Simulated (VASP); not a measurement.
A run of VASP 6.6.1 is set up as follows.

Contents of INCAR:

```
  ALGO = Normal
  EDIFF = 1E-8
  ENCUT = 520
  GGA = PS
  IBRION = 8
  ISIF = 2
  ISMEAR = -1
  LASPH = T
  LCHARG = F
  LREAL = F
  LWAVE = F
  NBANDS = 17
  NELM = 80
  NSW = 1
  PREC = Accurate
  SIGMA = 0.05
```

Contents of KPOINTS:

```
k-points
0
Gamma
  12 12 6
```

File POSCAR:

```
Ca
1.0
    3.8254332394      0.0000000000      0.0000000000
   -1.9127166197      3.3129223658      0.0000000000
    0.0000000000      0.0000000000      6.3089524998
Ca
2
Direct
    0.3333333333      0.6666666667      0.2500000000
    0.6666666667      0.3333333333      0.7500000000
```

Potentials or basis: VASP PAW PBE potentials, release 64 (Ca_sv).

Run with:

```console
$ cat potpaw_PBE.64/Ca_sv/POTCAR > POTCAR
$ mpirun -np 1 vasp_std > vasp.out
```

Estimate the highest phonon frequency at Γ.

161 cm⁻¹.

Phonon frequencies in cm⁻¹ (negative: imaginary):
| q point | frequencies |
| --- | --- |
| (0.000, 0.000, 0.000) | 0 0 0 72 72 161 |

Cost: the PBEsol phonon run behind this took 19 min of wall time on one MPI rank of Intel Xeon 8259CL. The host was shared with other jobs.
